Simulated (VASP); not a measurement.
# HfN (rocksalt type) (Fm-3m) in VASP: notebook

Runs on HfN (rocksalt type). Level: PBE. Tasks: relaxation of cell and atoms.

Program: VASP 6.6.1. These are calculated values, not measurements. Logs are shortened: lines on timing, memory, paths and dates and some standing lists are left out, and cuts for length are marked.

## 1. The cell of the first run

Symmetry: Fm-3m, No. 225, cubic system. Conventional cell: a = 4.548 Å, b = 4.548 Å, c = 4.548 Å, α = 90.00°, β = 90.00°, γ = 90.00°. Within 3.0 Å of Hf (site symmetry m-3m) lie 6 N at 2.27 Å. Within 3.0 Å of N (site symmetry m-3m) lie 6 Hf at 2.27 Å.

## 2. Relaxation of cell and atoms, PBE, target pressure 0.0059 GPa, at which the enthalpy is minimised

Input file INCAR:

```
PREC = Accurate
ENCUT = 600
EDIFF = 1E-6
ISMEAR = -1
SIGMA = 0.05
LREAL = F
LASPH = T
NELM = 60
ALGO = Normal
ISIF = 3
LWAVE = F
LCHARG = F
GGA = PE
IBRION = 2
NSW = 60
EDIFFG = -0.005
PSTRESS = 0.059
```

Input file KPOINTS:

```
Automatic mesh
0
Gamma
  15 15 15
```

Input file POSCAR:

```
HfN
1.0
    0.0000000000      2.2739055545      2.2739055545
    2.2739055545      0.0000000000      2.2739055545
    2.2739055545      2.2739055545      0.0000000000
Hf N
1 1
Direct
    0.0000000000      0.0000000000      0.0000000000
    0.5000000000      0.5000000000      0.5000000000
```

Potentials or basis: VASP PAW PBE potentials, release 64 (Hf_pv, N).

Run with:

```
$ cat potpaw_PBE.64/Hf_pv/POTCAR potpaw_PBE.64/N/POTCAR > POTCAR
$ mpirun -np 1 vasp_std > vasp.out
```

OUTCAR:

```text
PREC = Accurate
   ENCUT = 600
   EDIFF = 1E-6
   ISMEAR = -1
   LREAL = F
   LASPH = T
   NELM = 60
   ISIF = 3
   GGA = PE
   IBRION = 2
   NSW = 60
   EDIFFG = -0.005
   PSTRESS = 0.059

 ion  position               nearest neighbor table
   1  0.000  0.000  0.000-   2 2.27   2 2.27   2 2.27   2 2.27   2 2.27   2 2.27
   2  0.500  0.500  0.500-   1 2.27   1 2.27   1 2.27   1 2.27   1 2.27   1 2.27

  LATTYP: Found a face centered cubic cell.
 ALAT       =     4.5478111090

  Lattice vectors:

 A1 = (   0.0000000000,   2.2739055545,   2.2739055545)
 A2 = (   2.2739055545,   0.0000000000,   2.2739055545)
 A3 = (   2.2739055545,   2.2739055545,   0.0000000000)

Analysis of symmetry for initial positions (statically):
=====================================================================
 Subroutine PRICEL returns:
 Original cell was already a primitive cell.

 Routine SETGRP: Setting up the symmetry group for a
 face centered cubic supercell.

 Subroutine GETGRP returns: Found 48 space group operations
 (whereof 48 operations were pure point group operations)
 out of a pool of 48 trial point group operations.

The static configuration has the point symmetry O_h .

Analysis of symmetry for dynamics (positions and initial velocities):
=====================================================================
 Subroutine PRICEL returns:
 Original cell was already a primitive cell.

 Routine SETGRP: Setting up the symmetry group for a
 face centered cubic supercell.

 Subroutine GETGRP returns: Found 48 space group operations
 (whereof 48 operations were pure point group operations)
 out of a pool of 48 trial point group operations.

The dynamic configuration has the point symmetry O_h .

 Subroutine INISYM returns: Found 48 space group operations
 (whereof 48 operations are pure point group operations),
 and found     1 'primitive' translations

----------------------------------------------------------------------------------------

                                     Primitive cell

  volume of cell :      23.5151

  direct lattice vectors                    reciprocal lattice vectors
     0.000000000  2.273905555  2.273905555    -0.219886001  0.219886001  0.219886001
     2.273905555  0.000000000  2.273905555     0.219886001 -0.219886001  0.219886001
     2.273905555  2.273905555  0.000000000     0.219886001  0.219886001 -0.219886001

  length of vectors
     3.215788075  3.215788075  3.215788075     0.380853726  0.380853726  0.380853726

  position of ions in fractional coordinates (direct lattice)
     0.000000000  0.000000000  0.000000000
     0.500000000  0.500000000  0.500000000

  ion indices of the primitive-cell ions
   primitive index   ion index
                 1           1
                 2           2

----------------------------------------------------------------------------------------

 KPOINTS: Automatic mesh

Automatic generation of k-mesh.
 Grid dimensions read from file:
 generate k-points for:   15   15   15

 Generating k-lattice:

  Cartesian coordinates                     Fractional coordinates (reciprocal lattice)
    -0.014659067  0.014659067  0.014659067     0.066666667  0.000000000  0.000000000
     0.014659067 -0.014659067  0.014659067     0.000000000  0.066666667  0.000000000
     0.014659067  0.014659067 -0.014659067     0.000000000  0.000000000  0.066666667

  Length of vectors
     0.025390248  0.025390248  0.025390248

  Shift w.r.t. Gamma in fractional coordinates (k-lattice)
     0.000000000  0.000000000  0.000000000

 Subroutine IBZKPT returns following result:
 ===========================================

 Found    120 irreducible k-points:

 Following reciprocal coordinates:
            Coordinates               Weight
  0.000000  0.000000  0.000000      1.000000
  0.066667  0.000000  0.000000      8.000000
  0.133333  0.000000  0.000000      8.000000
  0.200000  0.000000  0.000000      8.000000
  0.266667  0.000000  0.000000      8.000000
  0.333333  0.000000  0.000000      8.000000
[... 16 lines left out ...]
  0.133333  0.133333  0.000000      6.000000
  0.200000  0.133333  0.000000     24.000000
 [... further k-points ...]
   k-points           NKPTS =    120   k-points in BZ     NKDIM =    120   number of bands    NBANDS=     11
   number of dos      NEDOS =    301   number of ions     NIONS =      2
   total plane-waves  NPLWV =  21952
   dimension x,y,z NGX =    28 NGY =   28 NGZ =   28
   dimension x,y,z NGXF=    56 NGYF=   56 NGZF=   56
   ions per type =               1   1
   NGX,Y,Z   is equivalent  to a cutoff of  14.48, 14.48, 14.48 a.u.
   NGXF,Y,Z  is equivalent  to a cutoff of  28.95, 28.95, 28.95 a.u.
 SYSTEM =  unknown system
   PREC   = accura    normal or accurate (medium, high low for compatibility)
   ISTART =      0    job   : 0-new  1-cont  2-samecut
   ICHARG =      2    charge: 1-file 2-atom 10-const
   ISPIN  =      1    spin polarized calculation?
   LNONCOLLINEAR =      F non collinear calculations
   LSORBIT =      F    spin-orbit coupling
   LASPH  =      T    aspherical Exc in radial PAW
   ENCUT  =  600.0 eV  44.10 Ry    6.64 a.u.   6.42  6.42  6.42*2*pi/ulx,y,z
   NELM   =     60;   NELMIN=  2; NELMDL= -5     # of ELM steps
   EDIFF  = 0.1E-05   stopping-criterion for ELM
   LREAL  =      F    real-space projection
   EDIFFG = -.5E-02   stopping-criterion for IOM
   NSW    =     60    number of steps for IOM
   IBRION =      2    ionic relax: 0-MD 1-quasi-New 2-CG
   NFREE  =      1    steps in history (QN), initial steepest desc. (CG)
   ISIF   =      3    stress and relaxation
   ISYM   =      2    0-nonsym 1-usesym 2-fastsym
   POTIM  = 0.5000    time-step for ionic-motion
   TEBEG  =    0.0;   TEEND  =   0.0 temperature during run
   PSTRESS=    0.1 pullay stress
   NELECT =      15.0000    total number of electrons
   NUPDOWN=      -1.0000    fix difference up-down
   EMIN   =  10.00;   EMAX   =-10.00  energy-range for DOS
   EFERMI =   0.00;   METHOD = LEGACY
   ISMEAR =    -1;   SIGMA  =   0.05  broadening in eV -4-tet -1-fermi 0-gaus
   EFERMI_NEDOS =   21; number of points for ismear=-14 and -15
   IALGO  =     38    algorithm
   IMIX   =      4    mixing-type and parameters
     AMIX     =   0.40;   BMIX     =  1.00
     AMIX_MAG =   1.60;   BMIX_MAG =  1.00
  volume/ion in A,a.u.               =      11.76        79.34
  Fermi-wavevector in a.u.,A,eV,Ry     =   1.409255  2.663105 27.021155  1.985999
  Thomas-Fermi vector in A             =   2.531329
   LORBIT       =      0    0 simple, 1 ext, 2 COOP (PROOUT), +10 PAW based schemes
   GGA     = PE    functional components
   LHFCALC =     F    Hartree Fock is set to
   AEXX    =    0.0000 exact exchange contribution
   IVDW    =     0    specifies the selected vdW correction
   LEPSILON=     F    determine dielectric tensor
   LRPA    =     F    only Hartree local field effects (RPA)
 conjugate gradient relaxation of ions
 non-spin polarized calculation
  energy-cutoff  :      600.00
  volume of cell :       23.52
 maximum number of plane-waves:       804
 NGX is ok and might be reduce to    28

--------------------------------------- Ionic step        1  -------------------------------------------

 number of electron      15.0000000 magnetization

 Free energy of the ion-electron system (eV)
  ---------------------------------------------------
  ext. energy  EPLUGINS =         0.00000000
  ---------------------------------------------------
  free energy    TOTEN  =       -21.76069775 eV

  energy without entropy =      -21.75561362  energy(sigma->0) =      -21.75815568

------------------------ aborting loop because EDIFF is reached ----------------------------------------

  FORCE on cell =-STRESS in cart. coord.  units (eV):
  Direction    XX          YY          ZZ          XY          YZ          ZX
  --------------------------------------------------------------------------------------
  -------------------------------------------------------------------------------------
  Total       -0.3580799     -0.3580799     -0.3580799     -0.0000000      0.0000000      0.0000000
  in kB      -24.3973844    -24.3973844    -24.3973844     -0.0000000      0.0000000      0.0000000
  external PRESSURE =     -24.4563844 kB  Pullay stress =       0.0590000 kB
[... 61 lines left out ...]
  enthalpy is  TOTEN    =       -21.7558492418 eV   P V=        0.0008436433

--------------------------------------- Ionic step        3  -------------------------------------------

 number of electron      15.0000001 magnetization

 Free energy of the ion-electron system (eV)
  ---------------------------------------------------
  ext. energy  EPLUGINS =         0.00000000
  ---------------------------------------------------
  free energy    TOTEN  =       -21.76235796 eV

  energy without entropy =      -21.75733188  energy(sigma->0) =      -21.75984492

 E-fermi :   8.3036     XC(G=0): -12.6774

 val. band max:        8.2822157502   @ k =   0.2667   0.0667   0.0000
 cond. band min:       8.3308082351   @ k =  -0.1333   0.0667   0.0000
 fundamental gap:      0.0485924849
 Fermi energy:         8.3035593178

 k-point     1 :       0.0000    0.0000    0.0000
  band No.  band energies     occupation
      1     -22.9017      2.00000
      2     -22.9017      2.00000
      3     -22.9017      2.00000
      4      -9.1587      2.00000
      5       5.2737      2.00000
      6       5.2737      2.00000
      7       5.2737      2.00000
      8       7.9511      1.99827
      9       7.9511      1.99827
     10       7.9511      1.99827
     11       9.9871      0.00000
[... 309 lines left out ...]
 k-point    24 :       0.2000    0.1333    0.0000
  band No.  band energies     occupation
      1     -23.1674      2.00000
      2     -22.9754      2.00000
      3     -22.9661      2.00000
      4      -8.4105      2.00000
      5       2.4119      2.00000
      6       4.3501      2.00000
      7       4.4742      2.00000
      8       7.0278      2.00000
      9       9.8357      0.00000
     10       9.8864      0.00000
     11      10.9655      0.00000

 [... further k-points ...]
[... 5 lines left out ...]
  --------------------------------------------------------------------------------------
  -------------------------------------------------------------------------------------
  Total        0.0006330      0.0006330      0.0006330      0.0000000      0.0000000      0.0000000
  in kB        0.0435281      0.0435281      0.0435281      0.0000000      0.0000000      0.0000000
  external PRESSURE =      -0.0154719 kB  Pullay stress =       0.0590000 kB
[... 17 lines left out ...]
  FREE ENERGIE OF THE ION-ELECTRON SYSTEM (eV)
  ---------------------------------------------------
  free  energy   TOTEN  =       -21.7623579571 eV

  energy  without entropy=      -21.7573318789  energy(sigma->0) =      -21.75984492

  enthalpy is  TOTEN    =       -21.7614999532 eV   P V=        0.0008580039

 reached required accuracy - stopping structural energy minimisation
```

It took 57 s on 1 thread of Intel Xeon 6975P-C (Granite Rapids), shared host; peak memory 0.2 GiB.

Results:

| Quantity | Value |
| --- | --- |
| Free energy | -21.7624 eV |
| Relaxed volume | 11.65 Å³/atom |
| Relaxed cell | a = 3.206 Å, b = 3.206 Å, c = 3.206 Å, α = 60.00°, β = 60.00°, γ = 60.00° |
| Space group after relaxing (to 0.1 Å) | Fm-3m (No. 225) |
| Energy change on relaxing (the run minimises the enthalpy) | -0.8 meV/atom |
| Ionic steps | 3 |
| Pressure after relaxing | 0.0 GPa |
| Band gap on the k mesh | zero (an odd number of electrons rules out a gap without spin polarisation) |

Step by step:
```csv
step,energy change (eV),largest force (eV/Å),pressure (GPa),volume (Å³)
1,0.0000,0.0000,-2.44,23.52
2,0.0040,0.0000,4.74,22.91
3,-0.0017,0.0000,0.00,23.30
```

Final structure:
```
Hf N
1.0
     0.00000    2.26694    2.26694
     2.26694    0.00000    2.26694
     2.26694    2.26694    0.00000
Hf N
1 1
Direct
  0.00000 0.00000 0.00000
  0.50000 0.50000 0.50000
```

Caveat: the cell is relaxed towards a set pressure, so the run minimises the enthalpy, not the energy; spin-orbit coupling is left out, which moves the levels of the heavy elements; an odd number of electrons without spin polarisation forces a metal; a magnetic or distorted state may lie lower.

## 3. Relaxation of cell and atoms, PBE, target pressure 0.0059 GPa, at which the enthalpy is minimised

Input file INCAR:

```
SYSTEM = HfN
ALGO = Normal ; EDIFF = 1E-7
EDIFFG = -0.005 ; ENCUT = 600
GGA = PE ; IBRION = 2
ISIF = 3 ; ISMEAR = -1
LASPH = .TRUE. ; LCHARG = .FALSE.
LREAL = .FALSE. ; LWAVE = .FALSE.
NELM = 80 ; NSW = 32
PREC = Accurate ; PSTRESS = 0.059
SIGMA = 0.05
```

Input file KPOINTS:

```
k-points
0
G
  15 15 15
  0 0 0
```

POSCAR is that of step 2.

Potentials or basis: VASP PAW PBE potentials, release 64 (Hf_pv, N).

Run with:

```
$ cat potpaw_PBE.64/Hf_pv/POTCAR potpaw_PBE.64/N/POTCAR > POTCAR
$ mpirun -np 1 vasp_std > vasp.out
```

Run time: 48 s. Hardware: 1 thread of Intel Xeon 6975P-C (Granite Rapids), shared host; peak memory 0.2 GiB.

Results (log left out):

- Free energy: -21.7624 eV
- Relaxed volume: 11.65 Å³/atom
- Relaxed cell: a = 3.206 Å, b = 3.206 Å, c = 3.206 Å, α = 60.00°, β = 60.00°, γ = 60.00°
- Space group after relaxing (to 0.1 Å): Fm-3m (No. 225)
- Energy change on relaxing (the run minimises the enthalpy): -0.8 meV/atom
- Ionic steps: 3
- Pressure after relaxing: 0.0 GPa
- Band gap on the k mesh: zero (an odd number of electrons rules out a gap without spin polarisation)

The path:
| step | energy change (eV) | largest force (eV/Å) | pressure (GPa) | volume (Å³) |
| --- | --- | --- | --- | --- |
| 1 | 0.0000 | 0.0000 | -2.44 | 23.52 |
| 2 | 0.0040 | 0.0000 | 4.73 | 22.91 |
| 3 | -0.0017 | 0.0000 | 0.00 | 23.30 |

Final structure:
```xyz
2
Lattice="0.0000 2.2669 2.2669 2.2669 0.0000 2.2669 2.2669 2.2669 0.0000" Properties=species:S:1:pos:R:3 pbc="T T T"
Hf    0.0000    0.0000    0.0000
N     2.2669    2.2669    2.2669
```

Levels at points of the mesh, in eV from the Fermi level:
```tsv
k point	band 4	band 5	band 6	band 7	band 8	band 9	band 10	band 11
(0.00, 0.00, 0.00)	-17.46	-3.03	-3.03	-3.03	-0.35	-0.35	-0.35	1.68
```

Caveat: the cell is relaxed towards a set pressure, so the run minimises the enthalpy, not the energy; spin-orbit coupling is left out, which moves the levels of the heavy elements; an odd number of electrons without spin polarisation forces a metal; a magnetic or distorted state may lie lower.

The gap in the log of VASP goes by the Fermi energy; the results here count the filled bands.